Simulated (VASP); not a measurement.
# Co in VASP: notebook, part 2 of 2

VASP 6.6.1. The steps go on from the part before.

## (3) Single point, r2SCAN (10.90 Å³/atom)

This run uses another cell than the first one, of 10.90 Å³/atom.

The input, POSCAR:

```
Co
1.0
   -2.1201073932      2.1200417444      1.2127754861
    2.1200417444     -2.1201073932      1.2127754861
    2.1203967051      2.1203967051     -1.2128957221
Co
2
Direct
    0.9999945772      0.0000054228      1.0000000000
    0.7500054228      0.2499945772      0.5000000000
```

The input, INCAR.step1:

```
SYSTEM = Co
ALGO     = Normal         ! electronic algorithm
EDIFF    = 1E-4           ! SCF threshold, eV
ENCUT    = 520            ! plane-wave cutoff, eV
GGA      = PE             ! functional
ISMEAR   = -1             ! smearing method
LASPH    = .TRUE.         ! aspherical terms in the spheres
LCHARG   = .FALSE.        ! write CHGCAR
LREAL    = .FALSE.        ! projectors in reciprocal space
LWAVE    = .TRUE.         ! write WAVECAR
NBANDS   = 16             ! bands
NELM     = 60             ! most SCF steps
PREC     = Accurate       ! precision mode
SIGMA    = 0.1            ! smearing width, eV
```

The input, INCAR.step2:

```
SYSTEM = Co
ALGO     = Normal         ! electronic algorithm
EDIFF    = 1E-6           ! SCF threshold, eV
ENCUT    = 520            ! plane-wave cutoff, eV
ISIF     = 2              ! what is computed and relaxed
ISMEAR   = -1             ! smearing method
ISTART   = 1            
LASPH    = .TRUE.         ! aspherical terms in the spheres
LCHARG   = .FALSE.        ! write CHGCAR
LMIXTAU  = .TRUE.       
LREAL    = .FALSE.        ! projectors in reciprocal space
LWAVE    = .FALSE.        ! write WAVECAR
METAGGA  = R2SCAN         ! meta-GGA
NBANDS   = 16             ! bands
NELM     = 60             ! most SCF steps
PREC     = Accurate       ! precision mode
SIGMA    = 0.1            ! smearing width, eV
```

The input, KPOINTS:

```
k-points
0
G
  17 17 12
  0 0 0
```

Potentials or basis: VASP PAW PBE potentials, release 64 (Co).

Launch:

```bash
> cat potpaw_PBE.64/Co/POTCAR > POTCAR
> cp INCAR.step1 INCAR
> mpirun -np 1 vasp_std > vasp.out
> cp INCAR.step2 INCAR
> mpirun -np 1 vasp_std > vasp.out
```

OUTCAR:

```text
SYSTEM = Co
   EDIFF = 1E-6
   ENCUT = 520
   ISIF = 2
   ISMEAR = -1
   ISTART = 1
   LASPH = .TRUE.
   LREAL = .FALSE.
   METAGGA = R2SCAN
   NELM = 60
   PREC = Accurate

 ion  position               nearest neighbor table
   1  1.000  0.000  0.000-   2 2.21   2 2.21   2 2.21   2 2.21   2 2.79   2 2.79   2 2.79   2 2.79

   2  0.750  0.250  0.500-   1 2.21   1 2.21   1 2.21   1 2.21   1 2.79   1 2.79   1 2.79   1 2.79

  Warning from LATTYP: Got some problem with cell dimensions!
  Tried to take original basis but could not verify dimensions!
  LATTYP: Found a base centered monoclinic cell.
 ALAT       =     2.4255509740
[... 651 lines left out ...]

  FORCE on cell =-STRESS in cart. coord.  units (eV):
  Direction    XX          YY          ZZ          XY          YZ          ZX
  --------------------------------------------------------------------------------------
  -------------------------------------------------------------------------------------
  Total        0.0818596      0.0818596      0.0595491      0.0010661     -0.0002984     -0.0002984
  in kB        6.0142026      6.0142026      4.3750568      0.0783265     -0.0219237     -0.0219238
  external PRESSURE =       5.4678206 kB  Pullay stress =       0.0000000 kB

 VOLUME and BASIS-vectors are now :
 -----------------------------------------------------------------------------
  energy-cutoff  :      520.00
  volume of cell :       21.81
      direct lattice vectors                 reciprocal lattice vectors
    -2.120107393  2.120041744  1.212775486    -0.000004400  0.235836361  0.412283845
     2.120041744 -2.120107393  1.212775486     0.235836361 -0.000004400  0.412283845
     2.120396705  2.120396705 -1.212895722     0.235808582  0.235808582  0.000012765

 POSITION                                       TOTAL-FORCE (eV/Angst)
 -----------------------------------------------------------------------------------
     -2.12008      2.12002      1.21278        -0.000587      0.000587      0.000000
      0.00011      2.12023      0.60633         0.000587     -0.000587     -0.000000
 -----------------------------------------------------------------------------------
    total drift:                               -0.000000      0.000000     -0.000000

  FREE ENERGIE OF THE ION-ELECTRON SYSTEM (eV)
  ---------------------------------------------------
  free  energy   TOTEN  =       -24.4189085737 eV

  energy  without entropy=      -24.2810220811  energy(sigma->0) =      -24.34996533
```

It took 6.3 min on 1 thread of Intel Xeon Platinum 8488C (Sapphire Rapids), shared host; peak memory 0.38 GiB.

What came out:

| Property | Result |
| --- | --- |
| Free energy | -24.4189 eV |
| Pressure | 0.5 GPa |
| Band gap on the k mesh | zero (bands 9 and 10 overlap by 1.41 eV) |

Levels at points of the mesh, in eV from the Fermi level:
```csv
k point,band 6,band 7,band 8,band 9,band 10,band 11,band 12,band 13
"(0.00, 0.00, 0.00)",-0.74,-0.74,-0.66,-0.66,0.60,1.32,7.79,7.79
"(0.00, 0.00, 0.50)",-2.33,-0.88,-0.88,0.00,0.00,0.39,0.39,14.73
```

Caveat: the PAW data sets were made with another functional, which shifts forces and pressure a little; the run has no spin polarisation. Spin polarisation is off, so any magnetic state and its effect on volume and gap are missing.

## (4) Single point, r2SCAN (12.21 Å³/atom)

This run uses another cell than the first one, of 12.21 Å³/atom.

The input, POSCAR:

```
Co
1.0
   -2.2017290269      2.2016608507      1.2594659117
    2.2016608507     -2.2017290269      1.2594659117
    2.2020294770      2.2020294770     -1.2595907766
Co
2
Direct
    0.9999945772      0.0000054228      1.0000000000
    0.7500054228      0.2499945772      0.5000000000
```

The input, INCAR.step1:

```
ALGO     = Normal         # electronic algorithm
EDIFF    = 1E-4           # SCF threshold, eV
ENCUT    = 520            # plane-wave cutoff, eV
GGA      = PE             # functional
ISMEAR   = -1             # smearing method
LASPH    = T              # aspherical terms in the spheres
LCHARG   = F              # write CHGCAR
LREAL    = F              # projectors in reciprocal space
LWAVE    = T              # write WAVECAR
NBANDS   = 16             # bands
NELM     = 100            # most SCF steps
PREC     = Accurate       # precision mode
SIGMA    = 0.1            # smearing width, eV
```

The input, INCAR.step2:

```
ALGO     = Normal         # electronic algorithm
EDIFF    = 1E-6           # SCF threshold, eV
ENCUT    = 520            # plane-wave cutoff, eV
ISIF     = 2              # what is computed and relaxed
ISMEAR   = -1             # smearing method
ISTART   = 1            
LASPH    = T              # aspherical terms in the spheres
LCHARG   = T              # write CHGCAR
LELF     = T              # ELF
LMIXTAU  = T            
LREAL    = F              # projectors in reciprocal space
LVHAR    = T            
LWAVE    = F              # write WAVECAR
METAGGA  = R2SCAN         # meta-GGA
NBANDS   = 16             # bands
NELM     = 100            # most SCF steps
PREC     = Accurate       # precision mode
SIGMA    = 0.1            # smearing width, eV
```

The input, KPOINTS:

```
k-points
0
Gamma
  17 17 12
```

Launch:

```bash
> cat potpaw_PBE.64/Co/POTCAR > POTCAR
> cp INCAR.step1 INCAR
> mpirun -np 1 vasp_std > vasp.out
> cp INCAR.step2 INCAR
> mpirun -np 1 vasp_std > vasp.out
```

It took 12 min on 1 thread of Intel Xeon 6975P-C (Granite Rapids), shared host; peak memory 0.42 GiB.

Results (log left out):

```yaml
Free_energy: -24.2394 eV
Pressure: -19.9 GPa
Band_gap_on_the_k_mesh: zero (bands 9 and 10 overlap by 1.21 eV)
```

Stress tensor (GPa, compression positive):
```
-20.52   0.00   0.00
  0.00 -20.52   0.00
  0.00   0.00 -18.52
```

Levels at points of the mesh, in eV from the Fermi level:
```
           k point  band 6  band 7  band 8  band 9  band 10  band 11  band 12  band 13
(0.00, 0.00, 0.00)   -0.64   -0.64   -0.56   -0.56     0.49     1.13     7.24     7.24
(0.00, 0.00, 0.50)   -2.00   -0.79   -0.79    0.00     0.00     0.33     0.33    13.60
```

Caveat: the cell stands under tension; the PAW data sets were made with another functional, which shifts forces and pressure a little; the run has no spin polarisation.

## (5) Overview

| cell | gap on the mesh (eV) | pressure (GPa) |
| --- | --- | --- |
| a = 3.191 Å, angles 98.1, 98.1, 136.0°, 2 atoms | none | 10.9 |
| a = 3.234 Å, angles 98.1, 98.1, 136.0°, 2 atoms | none | 0.5 |
| a = 3.359 Å, angles 98.1, 98.1, 136.0°, 2 atoms | none | -19.9 |

Alike in all rows: task single point; level r2SCAN; potentials or basis VASP PAW PBE potentials, release 64 (Co); no spin polarisation; k mesh 17 × 17 × 12; cutoff (eV) 520; smearing fermi-dirac 0.1 eV.

Caveats: the PAW data sets were made with another functional, which shifts forces and pressure a little; the run has no spin polarisation; the cell stands under pressure (at least some runs); the cell stands under tension (at least some runs).

Total energies depend on the potentials used, so only differences within one code and one set of settings carry meaning.
